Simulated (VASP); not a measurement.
# SnTe (Fm-3m) in VASP: a series of runs

The runs below take SnTe through single point, with LDA, r2SCAN+D3(BJ).

Program: VASP 6.6.1. These are calculated values, not measurements. Logs are shortened: lines on timing, memory, paths and dates and some standing lists are left out, and cuts for length are marked.

**1. The cell of the first run**

Symmetry: Fm-3m, No. 225, cubic system. Conventional cell: a = 6.288 Å, b = 6.288 Å, c = 6.288 Å, α = 90.00°, β = 90.00°, γ = 90.00°. Within 4.1 Å of Sn (site symmetry m-3m) lie 6 Te at 3.14 Å. Within 4.1 Å of Te (site symmetry m-3m) lie 6 Sn at 3.14 Å.

**2. Single point, LDA (31.07 Å³/atom)**

Contents of INCAR:

```
SYSTEM = SnTe
ALGO     = Normal         ! electronic algorithm
EDIFF    = 1E-6           ! SCF threshold, eV
ENCUT    = 500            ! plane-wave cutoff, eV
GGA      = CA             ! functional
GGA_COMPAT= .FALSE.      
ISIF     = 2              ! what is computed and relaxed
ISMEAR   = 0              ! smearing method
LASPH    = .TRUE.         ! aspherical terms in the spheres
LCHARG   = .FALSE.        ! write CHGCAR
LREAL    = .FALSE.        ! projectors in reciprocal space
LWAVE    = .FALSE.        ! write WAVECAR
NBANDS   = 17             ! bands
NELM     = 120            ! most SCF steps
PREC     = Accurate       ! precision mode
SIGMA    = 0.05           ! smearing width, eV
```

Contents of KPOINTS:

```
k-points
0
G
  6 6 6
  0 0 0
```

Contents of POSCAR:

```
SnTe
1.0
    0.0000000000      3.1439077904      3.1439077904
    3.1439077904      0.0000000000      3.1439077904
    3.1439077904      3.1439077904      0.0000000000
Sn Te
1 1
Direct
    0.5000000000      0.5000000000      0.5000000000
    0.0000000000      0.0000000000      0.0000000000
```

Potentials or basis: VASP PAW LDA potentials, release 64 (Sn_d, Te).

Run with:

```console
> cat potpaw_LDA.64/Sn_d/POTCAR potpaw_LDA.64/Te/POTCAR > POTCAR
> mpirun -np 1 vasp_std > vasp.out
```

OUTCAR:

```text
SYSTEM = SnTe
   EDIFF = 1E-6
   ENCUT = 500
   GGA = CA
   ISIF = 2
   ISMEAR = 0
   LASPH = .TRUE.
   LREAL = .FALSE.
   NELM = 120
   PREC = Accurate

 ion  position               nearest neighbor table
   1  0.500  0.500  0.500-   2 3.14   2 3.14   2 3.14   2 3.14   2 3.14   2 3.14
   2  0.000  0.000  0.000-   1 3.14   1 3.14   1 3.14   1 3.14   1 3.14   1 3.14

  LATTYP: Found a face centered cubic cell.
 ALAT       =     6.2878155808

  Lattice vectors:

 A1 = (   0.0000000000,   3.1439077904,   3.1439077904)
 A2 = (   3.1439077904,   0.0000000000,   3.1439077904)
 A3 = (   3.1439077904,   3.1439077904,   0.0000000000)

Analysis of symmetry for initial positions (statically):
=====================================================================
 Subroutine PRICEL returns:
 Original cell was already a primitive cell.

 Routine SETGRP: Setting up the symmetry group for a
 face centered cubic supercell.

 Subroutine GETGRP returns: Found 48 space group operations
 (whereof 48 operations were pure point group operations)
 out of a pool of 48 trial point group operations.

The static configuration has the point symmetry O_h .

Analysis of symmetry for dynamics (positions and initial velocities):
=====================================================================
 Subroutine PRICEL returns:
 Original cell was already a primitive cell.

 Routine SETGRP: Setting up the symmetry group for a
 face centered cubic supercell.

 Subroutine GETGRP returns: Found 48 space group operations
 (whereof 48 operations were pure point group operations)
 out of a pool of 48 trial point group operations.

The dynamic configuration has the point symmetry O_h .

 Subroutine INISYM returns: Found 48 space group operations
 (whereof 48 operations are pure point group operations),
 and found     1 'primitive' translations

----------------------------------------------------------------------------------------

                                     Primitive cell

  volume of cell :      62.1498

  direct lattice vectors                    reciprocal lattice vectors
     0.000000000  3.143907790  3.143907790    -0.159037743  0.159037743  0.159037743
     3.143907790  0.000000000  3.143907790     0.159037743 -0.159037743  0.159037743
     3.143907790  3.143907790  0.000000000     0.159037743  0.159037743 -0.159037743

  length of vectors
     4.446157036  4.446157036  4.446157036     0.275461452  0.275461452  0.275461452

  position of ions in fractional coordinates (direct lattice)
     0.500000000  0.500000000  0.500000000
     0.000000000  0.000000000  0.000000000

  ion indices of the primitive-cell ions
   primitive index   ion index
                 1           1
                 2           2

----------------------------------------------------------------------------------------

 KPOINTS: k-points

Automatic generation of k-mesh.
 Grid dimensions read from file:
 generate k-points for:    6    6    6

 Generating k-lattice:

  Cartesian coordinates                     Fractional coordinates (reciprocal lattice)
    -0.026506291  0.026506291  0.026506291     0.166666667  0.000000000  0.000000000
     0.026506291 -0.026506291  0.026506291     0.000000000  0.166666667  0.000000000
     0.026506291  0.026506291 -0.026506291     0.000000000  0.000000000  0.166666667

  Length of vectors
     0.045910242  0.045910242  0.045910242

  Shift w.r.t. Gamma in fractional coordinates (k-lattice)
     0.000000000  0.000000000  0.000000000

 Subroutine IBZKPT returns following result:
 ===========================================

 Found     16 irreducible k-points:

 Following reciprocal coordinates:
            Coordinates               Weight
  0.000000  0.000000  0.000000      1.000000
  0.166667  0.000000  0.000000      8.000000
  0.333333  0.000000  0.000000      8.000000
  0.500000  0.000000  0.000000      4.000000
  0.166667  0.166667  0.000000      6.000000
  0.333333  0.166667  0.000000     24.000000
[... 8 lines left out ...]
 -0.333333  0.333333  0.166667     24.000000
 -0.333333  0.500000  0.166667     12.000000
   k-points           NKPTS =     16   k-points in BZ     NKDIM =     16   number of bands    NBANDS=     17
   number of dos      NEDOS =    301   number of ions     NIONS =      2
   total plane-waves  NPLWV =  32768
   dimension x,y,z NGX =    32 NGY =   32 NGZ =   32
   dimension x,y,z NGXF=    64 NGYF=   64 NGZF=   64
   ions per type =               1   1
   NGX,Y,Z   is equivalent  to a cutoff of  11.97, 11.97, 11.97 a.u.
   NGXF,Y,Z  is equivalent  to a cutoff of  23.93, 23.93, 23.93 a.u.
 SYSTEM =  SnTe
   PREC   = accura    normal or accurate (medium, high low for compatibility)
   ISTART =      0    job   : 0-new  1-cont  2-samecut
   ICHARG =      2    charge: 1-file 2-atom 10-const
   ISPIN  =      1    spin polarized calculation?
   LNONCOLLINEAR =      F non collinear calculations
   LSORBIT =      F    spin-orbit coupling
   LASPH  =      T    aspherical Exc in radial PAW
   ENCUT  =  500.0 eV  36.75 Ry    6.06 a.u.   8.11  8.11  8.11*2*pi/ulx,y,z
   NELM   =    120;   NELMIN=  2; NELMDL= -5     # of ELM steps
   EDIFF  = 0.1E-05   stopping-criterion for ELM
   LREAL  =      F    real-space projection
   EDIFFG = 0.1E-04   stopping-criterion for IOM
   NSW    =      0    number of steps for IOM
   IBRION =     -1    ionic relax: 0-MD 1-quasi-New 2-CG
   NFREE  =      0    steps in history (QN), initial steepest desc. (CG)
   ISIF   =      2    stress and relaxation
   ISYM   =      2    0-nonsym 1-usesym 2-fastsym
   POTIM  = 0.5000    time-step for ionic-motion
   TEBEG  =    0.0;   TEEND  =   0.0 temperature during run
   PSTRESS=    0.0 pullay stress
   NELECT =      20.0000    total number of electrons
   NUPDOWN=      -1.0000    fix difference up-down
   EMIN   =  10.00;   EMAX   =-10.00  energy-range for DOS
   EFERMI =   0.00;   METHOD = LEGACY
   ISMEAR =     0;   SIGMA  =   0.05  broadening in eV -4-tet -1-fermi 0-gaus
   EFERMI_NEDOS =   21; number of points for ismear=-14 and -15
   IALGO  =     38    algorithm
   IMIX   =      4    mixing-type and parameters
     AMIX     =   0.40;   BMIX     =  1.00
     AMIX_MAG =   1.60;   BMIX_MAG =  1.00
  volume/ion in A,a.u.               =      31.07       209.70
  Fermi-wavevector in a.u.,A,eV,Ry     =   1.121859  2.120007 17.123859  1.258568
  Thomas-Fermi vector in A             =   2.258516
   LORBIT       =      0    0 simple, 1 ext, 2 COOP (PROOUT), +10 PAW based schemes
   GGA     = CA    functional components
   LHFCALC =     F    Hartree Fock is set to
   AEXX    =    0.0000 exact exchange contribution
   IVDW    =     0    specifies the selected vdW correction
   LEPSILON=     F    determine dielectric tensor
   LRPA    =     F    only Hartree local field effects (RPA)
 non-spin polarized calculation
 Gauss-broadening in eV      SIGMA  =   0.05
  energy-cutoff  :      500.00
  volume of cell :       62.15
 maximum number of plane-waves:      1596
   NGX = 17   NGY = 17   NGZ = 17

 number of electron      20.0000011 magnetization

 Free energy of the ion-electron system (eV)
  ---------------------------------------------------
  ext. energy  EPLUGINS =         0.00000000
  ---------------------------------------------------
  free energy    TOTEN  =        -8.82876557 eV

  energy without entropy =       -8.82860376  energy(sigma->0) =       -8.82868467

 E-fermi :   6.8288     XC(G=0):  -9.7712

 val. band max:        6.7605133734   @ k =   0.5000   0.0000   0.0000
 cond. band min:       6.8970824804   @ k =   0.5000   0.0000   0.0000
 fundamental gap:      0.1365691070
 Fermi energy:         6.8287979267

 k-point     1 :       0.0000    0.0000    0.0000
  band No.  band energies     occupation
      1     -14.9915      2.00000
      2     -14.9915      2.00000
      3     -14.9816      2.00000
      4     -14.9816      2.00000
      5     -14.9816      2.00000
      6      -6.0512      2.00000
[... 9 lines left out ...]
     16      11.5831      0.00000
     17      13.5635      0.00000

 k-point     2 :       0.1667    0.0000    0.0000
  band No.  band energies     occupation
      1     -14.9926      2.00000
      2     -14.9926      2.00000
      3     -14.9811      2.00000
      4     -14.9800      2.00000
      5     -14.9800      2.00000
      6      -5.8177      2.00000
[... 9 lines left out ...]
     16      12.1409      0.00000
     17      15.2598      0.00000

 k-point     3 :       0.3333    0.0000    0.0000
  band No.  band energies     occupation
      1     -14.9954      2.00000
      2     -14.9954      2.00000
      3     -14.9803      2.00000
      4     -14.9764      2.00000
      5     -14.9764      2.00000
      6      -5.2082      2.00000
[... 9 lines left out ...]
     16      13.6614      0.00000
     17      17.4629      0.00000

 k-point     4 :       0.5000    0.0000    0.0000
  band No.  band energies     occupation
      1     -14.9968      2.00000
      2     -14.9968      2.00000
      3     -14.9799      2.00000
      4     -14.9745      2.00000
      5     -14.9745      2.00000
      6      -4.7526      2.00000
[... 9 lines left out ...]
     16      15.6648      0.00000
     17      15.6648      0.00000
[... 183 lines left out ...]
      1     -15.0019      2.00000
      2     -14.9916      2.00000
      3     -14.9813      2.00000
      4     -14.9749      2.00000
      5     -14.9732      2.00000
      6      -4.7772      2.00000
[... 9 lines left out ...]
     16      15.1842      0.00000
     17      15.8717      0.00000

 k-point    15 :      -0.3333    0.3333    0.1667
  band No.  band energies     occupation
      1     -15.0023      2.00000
      2     -14.9928      2.00000
      3     -14.9782      2.00000
      4     -14.9772      2.00000
      5     -14.9717      2.00000
      6      -4.4655      2.00000
[... 9 lines left out ...]
     16      16.6755      0.00000
     17      16.7935      0.00000

 k-point    16 :      -0.3333    0.5000    0.1667
  band No.  band energies     occupation
      1     -15.0061      2.00000
      2     -14.9900      2.00000
      3     -14.9819      2.00000
      4     -14.9741      2.00000
      5     -14.9701      2.00000
      6      -4.3806      2.00000
[... 9 lines left out ...]
     16      16.9354      0.00000
     17      18.0343      0.00000

------------------------ aborting loop because EDIFF is reached ----------------------------------------

  FORCE on cell =-STRESS in cart. coord.  units (eV):
  Direction    XX          YY          ZZ          XY          YZ          ZX
  --------------------------------------------------------------------------------------
  -------------------------------------------------------------------------------------
  Total       -0.4749897     -0.4749897     -0.4749897      0.0000000      0.0000000      0.0000000
  in kB      -12.2449030    -12.2449030    -12.2449030      0.0000000      0.0000000      0.0000000
  external PRESSURE =     -12.2449030 kB  Pullay stress =       0.0000000 kB

 VOLUME and BASIS-vectors are now :
 -----------------------------------------------------------------------------
  energy-cutoff  :      500.00
  volume of cell :       62.15
      direct lattice vectors                 reciprocal lattice vectors
     0.000000000  3.143907790  3.143907790    -0.159037743  0.159037743  0.159037743
     3.143907790  0.000000000  3.143907790     0.159037743 -0.159037743  0.159037743
     3.143907790  3.143907790  0.000000000     0.159037743  0.159037743 -0.159037743

 POSITION                                       TOTAL-FORCE (eV/Angst)
 -----------------------------------------------------------------------------------
      3.14391      3.14391      3.14391        -0.000000     -0.000000      0.000000
      0.00000      0.00000      0.00000         0.000000      0.000000     -0.000000
 -----------------------------------------------------------------------------------
    total drift:                                0.000000     -0.000000      0.000000

  FREE ENERGIE OF THE ION-ELECTRON SYSTEM (eV)
  ---------------------------------------------------
  free  energy   TOTEN  =        -8.8287655741 eV

  energy  without entropy=       -8.8286037574  energy(sigma->0) =       -8.82868467
```

It took 16 s on 1 thread of Intel Xeon (Emerald Rapids), shared host; peak memory 0.16 GiB.

What came out:

```yaml
Free_energy: -8.8288 eV
Pressure: -1.2 GPa
Band_gap_on_the_k_mesh: 0.14 eV
```

Caveat: semilocal functionals underestimate gaps, and a narrow one can read as zero; spin-orbit coupling is left out, which moves the levels of the heavy elements.

**3. Single point, r2SCAN+D3(BJ) (30.64 Å³/atom)**

This run uses another cell than the first one, of 30.64 Å³/atom.

Contents of POSCAR:

```
SnTe
1.0
    0.0000000000      3.1290922891      3.1290922891
    3.1290922891      0.0000000000      3.1290922891
    3.1290922891      3.1290922891      0.0000000000
Sn Te
1 1
Direct
    0.5000000000      0.5000000000      0.5000000000
    0.0000000000      0.0000000000      0.0000000000
```

Contents of INCAR.step1:

```
ALGO = Normal
EDIFF = 1E-5
ENCUT = 550
GGA = PE
GGA_COMPAT = False
ISMEAR = 0
LASPH = True
LCHARG = False
LREAL = False
LWAVE = True
NBANDS = 17
NELM = 120
PREC = Accurate
SIGMA = 0.05
```

Contents of INCAR.step2:

```
ALGO = Normal
EDIFF = 1E-6
ENCUT = 550
GGA_COMPAT = False
ISIF = 2
ISMEAR = 0
ISTART = 1
IVDW = 12
LASPH = True
LCHARG = False
LMIXTAU = True
LREAL = False
LWAVE = False
METAGGA = R2SCAN
NBANDS = 17
NELM = 120
PREC = Accurate
SIGMA = 0.05
VDW_A1 = 0.49484001
VDW_A2 = 5.73083694
VDW_S6 = 1.0
VDW_S8 = 0.78981345
```

Contents of KPOINTS:

```
k-points
0
Gamma
  6 6 6
```

Potentials or basis: VASP PAW PBE potentials, release 64 (Sn_d, Te).

Run with:

```console
> cat potpaw_PBE.64/Sn_d/POTCAR potpaw_PBE.64/Te/POTCAR > POTCAR
> cp INCAR.step1 INCAR
> mpirun -np 1 vasp_std > vasp.out
> cp INCAR.step2 INCAR
> mpirun -np 1 vasp_std > vasp.out
```

It took 94 s on 1 thread of Intel Xeon 8481C, shared host; peak memory 0.22 GiB.

Results (log left out):

- Free energy: -51.0370 eV
- Pressure: 1.7 GPa
- Band gap on the k mesh: 0.04 eV
- Dispersion energy per atom: -0.192 eV

Levels at points of the mesh, in eV from the valence-band top:
```
           k point  band 7  band 8  band 9  band 10  band 11  band 12  band 13  band 14
(0.00, 0.00, 0.00)   -4.75   -2.66   -2.66    -2.66     3.38     3.38     3.38     4.82
(0.50, 0.00, 0.00)   -9.04   -2.28   -2.28     0.00     0.04     0.13     0.13     8.17
(0.50, 0.50, 0.00)   -6.90   -6.25   -4.34    -4.34     2.13     5.12     5.12     6.79
```

Caveat: three body term missing; semilocal functionals underestimate gaps, and a narrow one can read as zero; the PAW data sets were made with another functional, which shifts forces and pressure a little; spin-orbit coupling is left out, which moves the levels of the heavy elements. A k mesh can miss the band edges.

(Part 1 of 2 ends here.)
